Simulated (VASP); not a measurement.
# NaBPt (P4/nmm) in VASP: single point with PBE

Aim: the single point of NaBPt with PBE.

Everything below comes from runs of VASP 6.6.1. Logs are shortened: lines on timing, memory, paths and dates and some standing lists are left out, and cuts for length are marked.

**1. The cell of the first run**

Symmetry: P4/nmm, No. 129, tetragonal system. Conventional cell: a = 3.876 Å, b = 3.876 Å, c = 6.913 Å, α = 90.00°, β = 90.00°, γ = 90.00°. Na (site symmetry 4mm) has 5 B at 2.77 to 2.97 Å and 4 Na at 3.19 Å and 4 Pt at 3.28 Å within 3.7 Å. B (site symmetry 4mm) has 4 Pt at 2.45 Å and 5 Na at 2.77 to 2.97 Å within 3.2 Å. Pt (site symmetry -4m2) has 4 B at 2.45 Å and 4 Pt at 2.74 Å and 4 Na at 3.28 Å within 3.3 Å.

**2. Single point, PBE**

INCAR reads:

```
PREC = Accurate
ENCUT = 500
EDIFF = 1E-6
ISMEAR = -1
SIGMA = 0.0165
LREAL = F
LASPH = T
NELM = 120
ALGO = Normal
ISIF = 2
LWAVE = F
LCHARG = F
GGA = PE
NBANDS = 29
GGA_COMPAT = F
```

KPOINTS reads:

```
Automatic mesh
0
Gamma
  9 9 5
```

POSCAR reads:

```
NaBPt
1.0
    3.8759930000      0.0000000000      0.0000000000
    0.0000000000      3.8759930000      0.0000000000
    0.0000000000      0.0000000000      6.9133040000
Na B Pt
2 2 2
Direct
    0.2500000000      0.2500000000      0.6180000000
    0.7500000000      0.7500000000      0.3820000000
    0.2500000000      0.2500000000      0.2170000000
    0.7500000000      0.7500000000      0.7830000000
    0.7500000000      0.2500000000      0.0000000000
    0.2500000000      0.7500000000      0.0000000000
```

Potentials or basis: VASP PAW PBE potentials, release 64 (Na_pv, B, Pt).

On the command line:

```bash
$ cat potpaw_PBE.64/Na_pv/POTCAR potpaw_PBE.64/B/POTCAR potpaw_PBE.64/Pt/POTCAR > POTCAR
$ mpirun -np 1 vasp_std > vasp.out
```

OUTCAR:

```text
PREC = Accurate
   ENCUT = 500
   EDIFF = 1E-6
   ISMEAR = -1
   LREAL = F
   LASPH = T
   NELM = 120
   ISIF = 2
   GGA = PE

 ion  position               nearest neighbor table
   1  0.250  0.250  0.618-
   2  0.750  0.750  0.382-
   3  0.250  0.250  0.217-   5 2.45   6 2.45   6 2.45   5 2.45
   4  0.750  0.750  0.783-   5 2.45   6 2.45   5 2.45   6 2.45
   5  0.750  0.250  0.000-   3 2.45   4 2.45   4 2.45   3 2.45   6 2.74   6 2.74   6 2.74   6 2.74

   6  0.250  0.750  0.000-   3 2.45   4 2.45   3 2.45   4 2.45   5 2.74   5 2.74   5 2.74   5 2.74

  LATTYP: Found a simple tetragonal cell.
 ALAT       =     3.8759930000
 C/A-ratio  =     1.7836213842

  Lattice vectors:

 A1 = (   3.8759930000,   0.0000000000,   0.0000000000)
 A2 = (   0.0000000000,   3.8759930000,   0.0000000000)
 A3 = (   0.0000000000,   0.0000000000,   6.9133040000)

Analysis of symmetry for initial positions (statically):
=====================================================================
 Subroutine PRICEL returns:
 Original cell was already a primitive cell.

 Routine SETGRP: Setting up the symmetry group for a
 simple tetragonal supercell.

 Subroutine GETGRP returns: Found 16 space group operations
 (whereof  4 operations were pure point group operations)
 out of a pool of 16 trial point group operations.

The static configuration has the point symmetry C_2h.
 The point group associated with its full space group is D_4h.

Analysis of symmetry for dynamics (positions and initial velocities):
=====================================================================
 Subroutine PRICEL returns:
 Original cell was already a primitive cell.

 Routine SETGRP: Setting up the symmetry group for a
 simple tetragonal supercell.

 Subroutine GETGRP returns: Found 16 space group operations
 (whereof  4 operations were pure point group operations)
 out of a pool of 16 trial point group operations.

The dynamic configuration has the point symmetry C_2h.
 The point group associated with its full space group is D_4h.

 Subroutine INISYM returns: Found 16 space group operations
 (whereof  4 operations are pure point group operations),
 and found     1 'primitive' translations

----------------------------------------------------------------------------------------

                                     Primitive cell

  volume of cell :     103.8608

  direct lattice vectors                    reciprocal lattice vectors
     3.875993000  0.000000000  0.000000000     0.257998402  0.000000000  0.000000000
     0.000000000  3.875993000  0.000000000     0.000000000  0.257998402  0.000000000
     0.000000000  0.000000000  6.913304000     0.000000000  0.000000000  0.144648637

  length of vectors
     3.875993000  3.875993000  6.913304000     0.257998402  0.257998402  0.144648637

  position of ions in fractional coordinates (direct lattice)
     0.250000000  0.250000000  0.618000000
     0.750000000  0.750000000  0.382000000
     0.250000000  0.250000000  0.217000000
     0.750000000  0.750000000  0.783000000
     0.750000000  0.250000000  0.000000000
     0.250000000  0.750000000  0.000000000

  ion indices of the primitive-cell ions
   primitive index   ion index
                 1           1
                 2           2
                 3           3
                 4           4
                 5           5
                 6           6

----------------------------------------------------------------------------------------

 KPOINTS: Automatic mesh

Automatic generation of k-mesh.
 Grid dimensions read from file:
 generate k-points for:    9    9    5

 Generating k-lattice:

  Cartesian coordinates                     Fractional coordinates (reciprocal lattice)
     0.028666489  0.000000000  0.000000000     0.111111111  0.000000000  0.000000000
     0.000000000  0.028666489  0.000000000     0.000000000  0.111111111  0.000000000
     0.000000000  0.000000000  0.028929727     0.000000000  0.000000000  0.200000000

  Length of vectors
     0.028666489  0.028666489  0.028929727

  Shift w.r.t. Gamma in fractional coordinates (k-lattice)
     0.000000000  0.000000000  0.000000000

 Subroutine IBZKPT returns following result:
 ===========================================

 Found     45 irreducible k-points:

 Following reciprocal coordinates:
            Coordinates               Weight
  0.000000  0.000000  0.000000      1.000000
  0.111111  0.000000  0.000000      4.000000
  0.222222  0.000000  0.000000      4.000000
  0.333333  0.000000  0.000000      4.000000
  0.444444  0.000000  0.000000      4.000000
  0.111111  0.111111  0.000000      4.000000
[... 16 lines left out ...]
  0.333333  0.111111  0.200000     16.000000
  0.444444  0.111111  0.200000     16.000000
 [... further k-points ...]
   k-points           NKPTS =     45   k-points in BZ     NKDIM =     45   number of bands    NBANDS=     29
   number of dos      NEDOS =    301   number of ions     NIONS =      6
   total plane-waves  NPLWV =  39200
   dimension x,y,z NGX =    28 NGY =   28 NGZ =   50
   dimension x,y,z NGXF=    56 NGYF=   56 NGZF=  100
   ions per type =               2   2   2
   NGX,Y,Z   is equivalent  to a cutoff of  12.01, 12.01, 12.02 a.u.
   NGXF,Y,Z  is equivalent  to a cutoff of  24.02, 24.02, 24.05 a.u.
 SYSTEM =  unknown system
   PREC   = accura    normal or accurate (medium, high low for compatibility)
   ISTART =      0    job   : 0-new  1-cont  2-samecut
   ICHARG =      2    charge: 1-file 2-atom 10-const
   ISPIN  =      1    spin polarized calculation?
   LNONCOLLINEAR =      F non collinear calculations
   LSORBIT =      F    spin-orbit coupling
   LASPH  =      T    aspherical Exc in radial PAW
   ENCUT  =  500.0 eV  36.75 Ry    6.06 a.u.   7.07  7.07 12.60*2*pi/ulx,y,z
   NELM   =    120;   NELMIN=  2; NELMDL= -5     # of ELM steps
   EDIFF  = 0.1E-05   stopping-criterion for ELM
   LREAL  =      F    real-space projection
   EDIFFG = 0.1E-04   stopping-criterion for IOM
   NSW    =      0    number of steps for IOM
   IBRION =     -1    ionic relax: 0-MD 1-quasi-New 2-CG
   NFREE  =      0    steps in history (QN), initial steepest desc. (CG)
   ISIF   =      2    stress and relaxation
   ISYM   =      2    0-nonsym 1-usesym 2-fastsym
   POTIM  = 0.5000    time-step for ionic-motion
   TEBEG  =    0.0;   TEEND  =   0.0 temperature during run
   PSTRESS=    0.0 pullay stress
   NELECT =      40.0000    total number of electrons
   NUPDOWN=      -1.0000    fix difference up-down
   EMIN   =  10.00;   EMAX   =-10.00  energy-range for DOS
   EFERMI =   0.00;   METHOD = LEGACY
   ISMEAR =    -1;   SIGMA  =   0.02  broadening in eV -4-tet -1-fermi 0-gaus
   EFERMI_NEDOS =   21; number of points for ismear=-14 and -15
   IALGO  =     38    algorithm
   IMIX   =      4    mixing-type and parameters
     AMIX     =   0.40;   BMIX     =  1.00
     AMIX_MAG =   1.60;   BMIX_MAG =  1.00
  volume/ion in A,a.u.               =      17.31       116.81
  Fermi-wavevector in a.u.,A,eV,Ry     =   1.191089  2.250832 19.302497  1.418693
  Thomas-Fermi vector in A             =   2.327159
   LORBIT       =      0    0 simple, 1 ext, 2 COOP (PROOUT), +10 PAW based schemes
   GGA     = PE    functional components
   LHFCALC =     F    Hartree Fock is set to
   AEXX    =    0.0000 exact exchange contribution
   IVDW    =     0    specifies the selected vdW correction
   LEPSILON=     F    determine dielectric tensor
   LRPA    =     F    only Hartree local field effects (RPA)
 non-spin polarized calculation
  energy-cutoff  :      500.00
  volume of cell :      103.86
 maximum number of plane-waves:      2656
   NGX = 15   NGY = 15   NGZ = 25

 number of electron      40.0000025 magnetization

 Free energy of the ion-electron system (eV)
  ---------------------------------------------------
  ext. energy  EPLUGINS =         0.00000000
  ---------------------------------------------------
  free energy    TOTEN  =       -27.06203205 eV

  energy without entropy =      -27.06058284  energy(sigma->0) =      -27.06130745

 E-fermi :   4.3903     XC(G=0):  -9.8632

 val. band max:        4.3660042981   @ k =   0.1111   0.0000   0.0000
 cond. band min:       4.3959653203   @ k =   0.1111   0.0000   0.2000
 fundamental gap:      0.0299610222
 Fermi energy:         4.3902748871

 k-point     1 :       0.0000    0.0000    0.0000
  band No.  band energies     occupation
      1     -19.7410      2.00000
      2     -19.7410      2.00000
      3     -19.6882      2.00000
      4     -19.6882      2.00000
      5     -19.6812      2.00000
      6     -19.6506      2.00000
[... 21 lines left out ...]
     28      10.6744      0.00000
     29      11.4612      0.00000

 k-point     2 :       0.1111    0.0000    0.0000
  band No.  band energies     occupation
      1     -19.7425      2.00000
      2     -19.7393      2.00000
      3     -19.6981      2.00000
      4     -19.6897      2.00000
      5     -19.6737      2.00000
      6     -19.6501      2.00000
[... 21 lines left out ...]
     28      10.6896      0.00000
     29      10.9752      0.00000

 k-point     3 :       0.2222    0.0000    0.0000
  band No.  band energies     occupation
      1     -19.7456      2.00000
      2     -19.7343      2.00000
      3     -19.7123      2.00000
      4     -19.6938      2.00000
      5     -19.6653      2.00000
      6     -19.6489      2.00000
[... 21 lines left out ...]
     28      10.6898      0.00000
     29      11.8187      0.00000

 k-point     4 :       0.3333    0.0000    0.0000
  band No.  band energies     occupation
      1     -19.7474      2.00000
      2     -19.7268      2.00000
      3     -19.7265      2.00000
      4     -19.7004      2.00000
      5     -19.6585      2.00000
      6     -19.6486      2.00000
[... 21 lines left out ...]
     28      10.5812      0.00000
     29      12.1623      0.00000

 k-point     5 :       0.4444    0.0000    0.0000
  band No.  band energies     occupation
      1     -19.7454      2.00000
      2     -19.7382      2.00000
      3     -19.7179      2.00000
      4     -19.7087      2.00000
      5     -19.6533      2.00000
      6     -19.6500      2.00000
[... 21 lines left out ...]
     28      10.3296      0.00000
     29      12.1210      0.00000
[... 510 lines left out ...]
     28      10.7505      0.00000
     29      11.3601      0.00000

 k-point    22 :       0.2222    0.1111    0.2000
  band No.  band energies     occupation
      1     -19.7470      2.00000
      2     -19.7327      2.00000
      3     -19.7177      2.00000
      4     -19.6912      2.00000
      5     -19.6654      2.00000
      6     -19.6488      2.00000
[... 21 lines left out ...]
     28      11.0987      0.00000
     29      11.7632      0.00000

 k-point    23 :       0.3333    0.1111    0.2000
  band No.  band energies     occupation
      1     -19.7493      2.00000
      2     -19.7309      2.00000
      3     -19.7249      2.00000
      4     -19.6975      2.00000
      5     -19.6593      2.00000
      6     -19.6488      2.00000
[... 21 lines left out ...]
     28      11.2197      0.00000
     29      12.0290      0.00000

 k-point    24 :       0.4444    0.1111    0.2000
  band No.  band energies     occupation
      1     -19.7480      2.00000
      2     -19.7417      2.00000
      3     -19.7156      2.00000
      4     -19.7061      2.00000
      5     -19.6541      2.00000
      6     -19.6505      2.00000
[... 21 lines left out ...]
     28      11.1362      0.00000
     29      12.0042      0.00000

 [... further k-points ...]

------------------------ aborting loop because EDIFF is reached ----------------------------------------

  FORCE on cell =-STRESS in cart. coord.  units (eV):
  Direction    XX          YY          ZZ          XY          YZ          ZX
  --------------------------------------------------------------------------------------
  -------------------------------------------------------------------------------------
  Total       -6.0158351     -6.0158351    -10.9869922      0.0000000      0.0000000      0.0000000
  in kB      -92.8014762    -92.8014762   -169.4875403      0.0000000      0.0000000      0.0000000
  external PRESSURE =    -118.3634976 kB  Pullay stress =       0.0000000 kB

 VOLUME and BASIS-vectors are now :
 -----------------------------------------------------------------------------
  energy-cutoff  :      500.00
  volume of cell :      103.86
      direct lattice vectors                 reciprocal lattice vectors
     3.875993000  0.000000000  0.000000000     0.257998402  0.000000000  0.000000000
     0.000000000  3.875993000  0.000000000     0.000000000  0.257998402  0.000000000
     0.000000000  0.000000000  6.913304000     0.000000000  0.000000000  0.144648637

 POSITION                                       TOTAL-FORCE (eV/Angst)
 -----------------------------------------------------------------------------------
      0.96900      0.96900      4.27242         0.000000     -0.000000      0.605605
      2.90699      2.90699      2.64088        -0.000000     -0.000000     -0.605605
      0.96900      0.96900      1.50019        -0.000000     -0.000000     -3.170605
      2.90699      2.90699      5.41312        -0.000000     -0.000000      3.170605
      2.90699      0.96900      0.00000         0.000000     -0.000000      0.000000
      0.96900      2.90699      0.00000        -0.000000      0.000000      0.000000
 -----------------------------------------------------------------------------------
    total drift:                                0.000000      0.000000     -0.000000

  FREE ENERGIE OF THE ION-ELECTRON SYSTEM (eV)
  ---------------------------------------------------
  free  energy   TOTEN  =       -27.0620320488 eV

  energy  without entropy=      -27.0605828440  energy(sigma->0) =      -27.06130745
```

Wall time 70 s (1 thread of Intel Xeon (Emerald Rapids), shared host); peak memory 0.26 GiB.

Results:

* Free energy: -27.0620 eV
* Pressure: -11.8 GPa
* Largest force: 3.171 eV/Å
* Band gap on the k mesh: zero (bands 20 and 21 overlap by 1.23 eV)

Forces on the atoms (eV/Å):
```
Na   0.000  0.000  0.606
Na   0.000  0.000 -0.606
B    0.000  0.000 -3.171
B    0.000  0.000  3.171
Pt   0.000  0.000  0.000
Pt   0.000  0.000  0.000
```

Stress tensor (GPa, compression positive):
```
 -9.28   0.00   0.00
  0.00  -9.28   0.00
  0.00   0.00 -16.95
```

Caveat: the stress differs along the axes, from -17 to -9 GPa; spin-orbit coupling is left out, which moves the levels of the heavy elements; forces of over 1 eV/Å act on the atoms, so gaps and moduli don't describe the material at rest.

The gap in the log of VASP goes by the Fermi energy; the results here count the filled bands.